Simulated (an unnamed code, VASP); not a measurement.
**One calculation of Ga3As3CO, two programs**

Contents of INCAR:

```
SYSTEM = Ga3As3CO
PREC     = Accurate       ! precision mode
ENCUT    = 520            ! plane-wave cutoff, eV
EDIFF    = 1E-6           ! SCF threshold, eV
ISMEAR   = 0              ! smearing method
SIGMA    = 0.05           ! smearing width, eV
LREAL    = .False.        ! projectors in reciprocal space
LASPH    = .True.         ! aspherical terms in the spheres
NELM     = 120            ! most SCF steps
ALGO     = Normal         ! electronic algorithm
ISIF     = 2              ! what is computed and relaxed
LWAVE    = .False.        ! write WAVECAR
LCHARG   = .True.         ! write CHGCAR
LDIPOL   = .True.       
IDIPOL   = 3            
DIPOL    = 0.5 0.5 0.320
GGA      = PE             ! functional
IVDW     = 12             ! dispersion correction
LELF     = .True.         ! ELF
LVHAR    = .True.       
LVACPOTAV= .True.       
NBANDS   = 57             ! bands
GGA_COMPAT= .False.      
NELMDL   = -8
```

The input KPOINTS:

```
Automatic mesh
0
Gamma
  7 5 1
  0 0 0
```

File POSCAR:

```
Ga3As3CO
1.0
    4.0137031111      0.0000000000      0.0000000000
    0.0000000000      5.6762333751      0.0000000000
    0.0000000000      0.0000000000     23.3352699083
Ga As O C
3 3 1 1
Direct
    0.5000000000      0.5000000000      0.1714143447
    0.0000000000      0.0653835255      0.2680035048
    0.5000000000      0.4894639609      0.3228546357
    0.0000000000      0.2500000000      0.1714143447
    0.5000000000      0.8102208698      0.2504948966
    0.0000000000      0.2887573198      0.3593388866
    0.3333333333      0.4554239865      0.4836142866
    0.3333333333      0.4554239865      0.5328959107
```

Input for the unnamed code:

```yaml
crystal:
  lattice:
    - [4.0137031111, 0.0, 0.0]
    - [0.0, 5.6762333751, 0.0]
    - [0.0, 0.0, 23.3352699083]
  atoms:
    - { symbol: Ga, position: [0.5, 0.5, 0.1714143447] }
    - { symbol: As, position: [0.0, 0.25, 0.1714143447] }
    - { symbol: Ga, position: [0.0, 0.0653835255, 0.2680035048] }
    - { symbol: As, position: [0.5, 0.8102208698, 0.2504948966] }
    - { symbol: Ga, position: [0.5, 0.4894639609, 0.3228546357] }
    - { symbol: As, position: [0.0, 0.2887573198, 0.3593388866] }
    - { symbol: O, position: [0.3333333333, 0.4554239865, 0.4836142866] }
    - { symbol: C, position: [0.3333333333, 0.4554239865, 0.5328959107] }
basis:
  ecutwfc: 420
kpoints:
  mp_grid: { grid: [7, 5, 1] }
hamiltonian:
  xc: pbe
  pseudopotentials: { kind: paw, paw: { folder: soft_1 } }
  dispersion: d3bj
scf:
  occupations: { method: gaussian, width: 0.05 }
output:
  forces: true
  eigenvalues: true
efield:
  axis: 3
  dipole_correction: true
  ramp_width: 0.04
```

Alike in both runs: task single point; functional PBE; dispersion D3(BJ); k mesh 7 × 5 × 1; occupations gaussian, width 0.05 eV; no spin polarisation.

|  | VASP | unnamed code |
| --- | --- | --- |
| version | VASP 6.6.1 | unnamed code |
| potentials or method | VASP PAW PBE potentials, release 64 (Ga_d, As_d, O, C) | scalar-relativistic, plane waves, PAW |
| plane-wave cutoff (eV) | 520 | 420 |
| valence electrons in the cell | 94 | 94 |

The unnamed code gave:

| Quantity | Value |
| --- | --- |
| gap on the k mesh at the Fermi level (eV) | 0.41 |
| least direct gap on the mesh (eV) | 0.75 |
| rms of the force components (eV/Å) | 0.548 |

Question: Estimate VASP's values.

Answer: gap on the k mesh at the Fermi level (eV): 0.41; least direct gap on the mesh (eV): 0.75; rms of the force components (eV/Å): 0.382.

Noted on VASP's run: the standard files for N, O and F lose accuracy on very short bonds.

How long it took:

- unnamed code: 24 s of wall time on 2 threads of an Intel Xeon Platinum 8488C (Sapphire Rapids), started by `dft run input.yaml --threads 2 --pin off --max-ram 6144MiB --backend cpu --events-out ev --progress --plain --runs-dir out`.

Each run was timed once on a host shared with other jobs, which can slow it. A run may also have computed things that aren't shown. The unnamed code was a development build. These times show the scale of the cost.
